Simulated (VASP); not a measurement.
# Zn2Sb3O2 (R-3m) in VASP: a series of runs

Runs on Zn2Sb3O2. Level: PBE. Tasks: single point.

Program: VASP 6.6.1. These are calculated values, not measurements. Logs are shortened: lines on timing, memory, paths and dates and some standing lists are left out, and cuts for length are marked.

## (1) The cell of the first run

Symmetry: R-3m, No. 166, trigonal system. Conventional cell: a = 6.502 Å, b = 6.502 Å, c = 11.813 Å, α = 90.00°, β = 90.00°, γ = 120.00°. Within 3.5 Å of Zn (site symmetry -3m) lie 2 O at 2.63 Å and 6 Sb at 3.25 Å. Within 3.6 Å of Zn (site symmetry -3m) lie 6 Sb at 2.72 Å and 2 O at 3.27 Å. Within 3.0 Å of Sb (site symmetry 2/m) lie 2 O at 2.29 Å and 2 Zn at 2.72 Å. Within 3.0 Å of O (site symmetry 3m) lie 3 Sb at 2.29 Å and 1 Zn at 2.63 Å.

The cell was generated, and may not be a known phase.

## (2) Single point, PBE

File INCAR:

```
PREC = Accurate
ENCUT = 600
EDIFF = 1E-6
ISMEAR = 0
SIGMA = 0.2
LREAL = F
LASPH = T
NELM = 120
ALGO = Normal
ISIF = 2
LWAVE = F
LCHARG = F
GGA = PE
NBANDS = 34
GGA_COMPAT = F
```

File KPOINTS:

```
Automatic mesh
0
Gamma
  4 4 4
```

File POSCAR:

```
Zn2Sb3O2
1.0
    3.2512074099      1.8770854748      3.9375924922
   -3.2512074099      1.8770854748      3.9375924922
    0.0000000000     -3.7541709451      3.9375924944
Zn Sb O
2 3 2
Direct
    0.5000000000      0.5000000000      0.5000000000
    0.0000000000      0.0000000000      0.0000000000
    0.0000000000      0.0000000000      0.5000000000
    0.5000000000      0.0000000000      0.0000000000
    0.0000000000      0.5000000000      0.0000000000
    0.7228968799      0.7228968799      0.7228968799
    0.2771031201      0.2771031201      0.2771031201
```

Potentials or basis: VASP PAW PBE potentials, release 64 (Zn, Sb, O).

Command:

```
cat potpaw_PBE.64/Zn/POTCAR potpaw_PBE.64/Sb/POTCAR potpaw_PBE.64/O/POTCAR > POTCAR
mpirun -np 1 vasp_std > vasp.out
```

OUTCAR:

```text
PREC = Accurate
   ENCUT = 600
   EDIFF = 1E-6
   ISMEAR = 0
   LREAL = F
   LASPH = T
   NELM = 120
   ISIF = 2
   GGA = PE

 ion  position               nearest neighbor table
   1  0.500  0.500  0.500-   3 3.25   3 3.25   4 3.25   4 3.25   5 3.25   5 3.25
   2  0.000  0.000  0.000-   4 2.72   5 2.72   5 2.72   4 2.72   3 2.72   3 2.72
   3  0.000  0.000  0.500-   6 2.29   7 2.29   2 2.72   2 2.72   1 3.25   1 3.25   4 3.25   5 3.25
                             5 3.25   4 3.25
   4  0.500  0.000  0.000-   6 2.29   7 2.29   2 2.72   2 2.72   5 3.25   5 3.25   1 3.25   3 3.25
                             3 3.25   1 3.25
   5  0.000  0.500  0.000-   6 2.29   7 2.29   2 2.72   2 2.72   4 3.25   4 3.25   3 3.25   3 3.25
                             1 3.25   1 3.25
   6  0.723  0.723  0.723-   3 2.29   4 2.29   5 2.29
   7  0.277  0.277  0.277-   3 2.29   4 2.29   5 2.29

  LATTYP: Found a trigonal (rhomboedric) cell.
 ALAT       =     5.4404442959
 COS(alpha) =     0.2857494033

  Lattice vectors:

 A1 = (   3.2512074099,   1.8770854748,   3.9375924922)
 A2 = (  -3.2512074099,   1.8770854748,   3.9375924922)
 A3 = (   0.0000000000,  -3.7541709451,   3.9375924944)

Analysis of symmetry for initial positions (statically):
=====================================================================
 Subroutine PRICEL returns:
 Original cell was already a primitive cell.

 Routine SETGRP: Setting up the symmetry group for a
 trigonal (rhombohedral) supercell.

 Subroutine GETGRP returns: Found 12 space group operations
 (whereof 12 operations were pure point group operations)
 out of a pool of 12 trial point group operations.

The static configuration has the point symmetry D_3d.

Analysis of symmetry for dynamics (positions and initial velocities):
=====================================================================
 Subroutine PRICEL returns:
 Original cell was already a primitive cell.

 Routine SETGRP: Setting up the symmetry group for a
 trigonal (rhombohedral) supercell.

 Subroutine GETGRP returns: Found 12 space group operations
 (whereof 12 operations were pure point group operations)
 out of a pool of 12 trial point group operations.

The dynamic configuration has the point symmetry D_3d.

 Subroutine INISYM returns: Found 12 space group operations
 (whereof 12 operations are pure point group operations),
 and found     1 'primitive' translations

----------------------------------------------------------------------------------------

                                     Primitive cell

  volume of cell :     144.1819

  direct lattice vectors                    reciprocal lattice vectors
     3.251207410  1.877085475  3.937592492     0.153789020  0.088790132  0.084654096
    -3.251207410  1.877085475  3.937592492    -0.153789020  0.088790132  0.084654096
     0.000000000 -3.754170945  3.937592494     0.000000000 -0.177580264  0.084654096

  length of vectors
     5.440444296  5.440444296  5.440444296     0.196725865  0.196725865  0.196725865

  position of ions in fractional coordinates (direct lattice)
     0.500000000  0.500000000  0.500000000
     0.000000000  0.000000000  0.000000000
     0.000000000  0.000000000  0.500000000
     0.500000000  0.000000000  0.000000000
     0.000000000  0.500000000  0.000000000
     0.722896880  0.722896880  0.722896880
     0.277103120  0.277103120  0.277103120

  ion indices of the primitive-cell ions
   primitive index   ion index
                 1           1
                 2           2
                 3           3
                 4           4
                 5           5
                 6           6
                 7           7

----------------------------------------------------------------------------------------

 KPOINTS: Automatic mesh

Automatic generation of k-mesh.
 Grid dimensions read from file:
 generate k-points for:    4    4    4

 Generating k-lattice:

  Cartesian coordinates                     Fractional coordinates (reciprocal lattice)
     0.038447255  0.022197533  0.021163524     0.250000000  0.000000000  0.000000000
    -0.038447255  0.022197533  0.021163524     0.000000000  0.250000000  0.000000000
     0.000000000 -0.044395066  0.021163524     0.000000000  0.000000000  0.250000000

  Length of vectors
     0.049181466  0.049181466  0.049181466

  Shift w.r.t. Gamma in fractional coordinates (k-lattice)
     0.000000000  0.000000000  0.000000000

 Subroutine IBZKPT returns following result:
 ===========================================

 Found     13 irreducible k-points:

 Following reciprocal coordinates:
            Coordinates               Weight
  0.000000  0.000000  0.000000      1.000000
  0.250000  0.000000  0.000000      6.000000
  0.500000  0.000000  0.000000      3.000000
  0.250000  0.250000  0.000000      6.000000
  0.500000  0.250000  0.000000     12.000000
 -0.250000  0.250000  0.000000      6.000000
  0.500000  0.500000  0.000000      3.000000
  0.250000  0.250000  0.250000      2.000000
  0.500000  0.250000  0.250000      6.000000
 -0.250000  0.250000  0.250000      6.000000
  0.500000  0.500000  0.250000      6.000000
 -0.250000  0.500000  0.250000      6.000000
  0.500000  0.500000  0.500000      1.000000
   k-points           NKPTS =     13   k-points in BZ     NKDIM =     13   number of bands    NBANDS=     34
   number of dos      NEDOS =    301   number of ions     NIONS =      7
   total plane-waves  NPLWV = 110592
   dimension x,y,z NGX =    48 NGY =   48 NGZ =   48
   dimension x,y,z NGXF=    96 NGYF=   96 NGZF=   96
   ions per type =               2   3   2
   NGX,Y,Z   is equivalent  to a cutoff of  14.67, 14.67, 14.67 a.u.
   NGXF,Y,Z  is equivalent  to a cutoff of  29.34, 29.34, 29.34 a.u.
 SYSTEM =  unknown system
   PREC   = accura    normal or accurate (medium, high low for compatibility)
   ISTART =      0    job   : 0-new  1-cont  2-samecut
   ICHARG =      2    charge: 1-file 2-atom 10-const
   ISPIN  =      1    spin polarized calculation?
   LNONCOLLINEAR =      F non collinear calculations
   LSORBIT =      F    spin-orbit coupling
   LASPH  =      T    aspherical Exc in radial PAW
   ENCUT  =  600.0 eV  44.10 Ry    6.64 a.u.  10.87 10.87 10.87*2*pi/ulx,y,z
   NELM   =    120;   NELMIN=  2; NELMDL= -5     # of ELM steps
   EDIFF  = 0.1E-05   stopping-criterion for ELM
   LREAL  =      F    real-space projection
   EDIFFG = 0.1E-04   stopping-criterion for IOM
   NSW    =      0    number of steps for IOM
   IBRION =     -1    ionic relax: 0-MD 1-quasi-New 2-CG
   NFREE  =      0    steps in history (QN), initial steepest desc. (CG)
   ISIF   =      2    stress and relaxation
   ISYM   =      2    0-nonsym 1-usesym 2-fastsym
   POTIM  = 0.5000    time-step for ionic-motion
   TEBEG  =    0.0;   TEEND  =   0.0 temperature during run
   PSTRESS=    0.0 pullay stress
   NELECT =      51.0000    total number of electrons
   NUPDOWN=      -1.0000    fix difference up-down
   EMIN   =  10.00;   EMAX   =-10.00  energy-range for DOS
   EFERMI =   0.00;   METHOD = LEGACY
   ISMEAR =     0;   SIGMA  =   0.20  broadening in eV -4-tet -1-fermi 0-gaus
   EFERMI_NEDOS =   21; number of points for ismear=-14 and -15
   IALGO  =     38    algorithm
   IMIX   =      4    mixing-type and parameters
     AMIX     =   0.40;   BMIX     =  1.00
     AMIX_MAG =   1.60;   BMIX_MAG =  1.00
  volume/ion in A,a.u.               =      20.60       139.00
  Fermi-wavevector in a.u.,A,eV,Ry     =   1.157785  2.187897 18.238153  1.340466
  Thomas-Fermi vector in A             =   2.294393
   LORBIT       =      0    0 simple, 1 ext, 2 COOP (PROOUT), +10 PAW based schemes
   GGA     = PE    functional components
   LHFCALC =     F    Hartree Fock is set to
   AEXX    =    0.0000 exact exchange contribution
   IVDW    =     0    specifies the selected vdW correction
   LEPSILON=     F    determine dielectric tensor
   LRPA    =     F    only Hartree local field effects (RPA)
 non-spin polarized calculation
 Gauss-broadening in eV      SIGMA  =   0.20
  energy-cutoff  :      600.00
  volume of cell :      144.18
 maximum number of plane-waves:      4830
 NGX is ok and might be reduce to    48

 number of electron      51.0000007 magnetization

 Free energy of the ion-electron system (eV)
  ---------------------------------------------------
  ext. energy  EPLUGINS =         0.00000000
  ---------------------------------------------------
  free energy    TOTEN  =       -26.21283808 eV

  energy without entropy =      -26.16968428  energy(sigma->0) =      -26.19126118

 E-fermi :   5.0374     XC(G=0):  -9.8233

 val. band max:        4.8412082781   @ k =   0.5000   0.2500   0.2500
 cond. band min:       5.0860939035   @ k =   0.5000   0.2500   0.2500
 fundamental gap:      0.2448856254
 Fermi energy:         5.0374403265

 k-point     1 :       0.0000    0.0000    0.0000
  band No.  band energies     occupation
      1     -13.1763      2.00000
      2     -12.9540      2.00000
      3      -5.6247      2.00000
      4      -4.1361      2.00000
      5      -4.1361      2.00000
      6      -2.5541      2.00000
[... 26 lines left out ...]
     33      10.6909      0.00000
     34      10.6964      0.00000

 k-point     2 :       0.2500    0.0000    0.0000
  band No.  band energies     occupation
      1     -13.1380      2.00000
      2     -12.9796      2.00000
      3      -5.5394      2.00000
      4      -4.2887      2.00000
      5      -4.1438      2.00000
      6      -2.6015      2.00000
[... 26 lines left out ...]
     33      10.4155      0.00000
     34      10.8968      0.00000
[... 368 lines left out ...]
     33       9.9331      0.00000
     34      10.5768      0.00000

 k-point    13 :       0.5000    0.5000    0.5000
  band No.  band energies     occupation
      1     -13.0762      2.00000
      2     -12.9981      2.00000
      3      -5.1463      2.00000
      4      -3.9808      2.00000
      5      -3.9808      2.00000
      6      -3.0418      2.00000
[... 26 lines left out ...]
     33      10.7718      0.00000
     34      10.7748      0.00000

------------------------ aborting loop because EDIFF is reached ----------------------------------------

  FORCE on cell =-STRESS in cart. coord.  units (eV):
  Direction    XX          YY          ZZ          XY          YZ          ZX
  --------------------------------------------------------------------------------------
  -------------------------------------------------------------------------------------
  Total        0.1511330      0.1511330     -0.2486679      0.0000000     -0.0000000     -0.0000000
  in kB        1.6794193      1.6794193     -2.7632460      0.0000000     -0.0000000     -0.0000000
  external PRESSURE =       0.1985309 kB  Pullay stress =       0.0000000 kB

 VOLUME and BASIS-vectors are now :
 -----------------------------------------------------------------------------
  energy-cutoff  :      600.00
  volume of cell :      144.18
      direct lattice vectors                 reciprocal lattice vectors
     3.251207410  1.877085475  3.937592492     0.153789020  0.088790132  0.084654096
    -3.251207410  1.877085475  3.937592492    -0.153789020  0.088790132  0.084654096
     0.000000000 -3.754170945  3.937592494     0.000000000 -0.177580264  0.084654096

 POSITION                                       TOTAL-FORCE (eV/Angst)
 -----------------------------------------------------------------------------------
      0.00000      0.00000      5.90639         0.000000     -0.000000      0.000000
      0.00000      0.00000      0.00000         0.000000      0.000000      0.000000
      0.00000     -1.87709      1.96880         0.000000      0.000000      0.000000
      1.62560      0.93854      1.96880        -0.000000      0.000000      0.000000
     -1.62560      0.93854      1.96880        -0.000000     -0.000000     -0.000000
      0.00000      0.00000      8.53942         0.000000      0.000000      0.040584
      0.00000      0.00000      3.27336         0.000000     -0.000000     -0.040584
 -----------------------------------------------------------------------------------
    total drift:                                0.000000     -0.000000      0.000000

  FREE ENERGIE OF THE ION-ELECTRON SYSTEM (eV)
  ---------------------------------------------------
  free  energy   TOTEN  =       -26.2128380776 eV

  energy  without entropy=      -26.1696842819  energy(sigma->0) =      -26.19126118
```

Wall time 2.6 min (1 thread of Intel Xeon 8481C, shared host); peak memory 0.35 GiB.

Results:

```
Free energy            : -26.2128 eV
Pressure               : 0.0 GPa
Largest force          : 0.041 eV/Å
Band gap on the k mesh : zero (an odd number of electrons rules out a gap without spin polarisation)
```

Forces on the atoms (eV/Å):
```
Zn   0.000  0.000  0.000
Zn   0.000  0.000  0.000
Sb   0.000  0.000  0.000
Sb   0.000  0.000  0.000
Sb   0.000  0.000  0.000
O    0.000  0.000  0.041
O    0.000  0.000 -0.041
```

Levels at points of the mesh, in eV from the Fermi level:
| k point | band 21 | band 22 | band 23 | band 24 | band 25 | band 26 | band 27 | band 28 | band 29 | band 30 |
| --- | --- | --- | --- | --- | --- | --- | --- | --- | --- | --- |
| (0.00, 0.00, 0.00) | -3.73 | -2.52 | -1.77 | -1.77 | -1.75 | 0.08 | 0.08 | 1.53 | 2.55 | 2.72 |
| (0.50, 0.00, 0.00) | -2.34 | -2.28 | -2.09 | -1.81 | -1.78 | -1.32 | 1.44 | 1.79 | 2.68 | 2.79 |
| (0.50, 0.50, 0.00) | -3.21 | -1.99 | -1.85 | -1.68 | -1.10 | 0.23 | 1.73 | 2.11 | 2.62 | 3.05 |
| (0.50, 0.50, 0.50) | -1.94 | -1.94 | -1.76 | -1.76 | -1.33 | 0.37 | 1.81 | 1.81 | 3.05 | 3.68 |

Caveat: spin-orbit coupling is left out, which moves the levels of the heavy elements; an odd number of electrons without spin polarisation forces a metal; a magnetic or distorted state may lie lower.

## (3) Single point, PBE

This run uses another cell than the first one, of 19.10 Å³/atom.

File INCAR:

```
PREC = Accurate ; ENCUT = 600
EDIFF = 1E-6 ; ISMEAR = 0
SIGMA = 0.2 ; LREAL = F
LASPH = T ; NELM = 120
ALGO = Normal ; ISIF = 2
LWAVE = F ; LCHARG = F
GGA = PE ; NBANDS = 34
GGA_COMPAT = F
```

KPOINTS is that of step 2.

File POSCAR:

```
Zn2Sb3O2
1.0
    2.5374387930      1.4649909702      5.9943089742
   -2.5374387930      1.4649909702      5.9943089742
    0.0000000000     -2.9299819404      5.9943089742
Zn Sb O
2 3 2
Direct
    0.1743014486      0.1743014486      0.1743014486
    0.8256985514      0.8256985514      0.8256985514
    0.5000000000      0.5000000000      0.5000000000
    0.6787476838      0.6787476838      0.6787476838
    0.3212523162      0.3212523162      0.3212523162
    0.9265245315      0.9265245315      0.9265245315
    0.0734754685      0.0734754685      0.0734754685
```

Potentials or basis: VASP PAW PBE potentials, release 64 (Zn, Sb, O).

Command:

```
cat potpaw_PBE.64/Zn/POTCAR potpaw_PBE.64/Sb/POTCAR potpaw_PBE.64/O/POTCAR > POTCAR
mpirun -np 1 vasp_std > vasp.out
```

Wall time 3.3 min (1 thread of Intel Xeon 8481C, shared host); peak memory 0.43 GiB.

It converged, with:

- Free energy: -24.2270 eV
- Pressure: 0.0 GPa
- Largest force: 0.246 eV/Å
- Band gap on the k mesh: zero (an odd number of electrons rules out a gap without spin polarisation)

Forces on the atoms (eV/Å):
```
Zn   0.000  0.000  0.226
Zn   0.000  0.000 -0.226
Sb   0.000  0.000  0.000
Sb   0.000  0.000  0.042
Sb   0.000  0.000 -0.042
O    0.000  0.000  0.246
O    0.000  0.000 -0.246
```

Stress tensor (GPa, compression positive):
```
-0.52  0.00  0.00
 0.00 -0.52  0.00
 0.00  0.00  0.97
```

Levels at points of the mesh, in eV from the Fermi level:
| k point | band 22 | band 23 | band 24 | band 25 | band 26 | band 27 | band 28 | band 29 | band 30 | band 31 |
| --- | --- | --- | --- | --- | --- | --- | --- | --- | --- | --- |
| (0.00, 0.00, 0.00) | -1.61 | -1.61 | -1.57 | -0.91 | -0.59 | -0.59 | 3.04 | 3.04 | 3.24 | 3.41 |
| (0.50, 0.00, 0.00) | -1.14 | -1.06 | -0.42 | -0.39 | 0.02 | 0.47 | 2.97 | 3.31 | 4.20 | 4.24 |
| (0.50, 0.50, 0.00) | -1.31 | -1.22 | -0.45 | -0.03 | 0.04 | 0.22 | 1.98 | 2.55 | 3.83 | 4.00 |
| (0.50, 0.50, 0.50) | -1.58 | -1.58 | -1.23 | -0.86 | -0.30 | 0.30 | 0.30 | 2.46 | 2.46 | 2.56 |

Caveat: the k points lie up to 0.37 Å⁻¹ apart, too coarse for converged energies and pressures of a metal; spin-orbit coupling is left out, which moves the levels of the heavy elements; an odd number of electrons without spin polarisation forces a metal; a magnetic or distorted state may lie lower.

The gap in the log of VASP goes by the Fermi energy; the results here count the filled bands.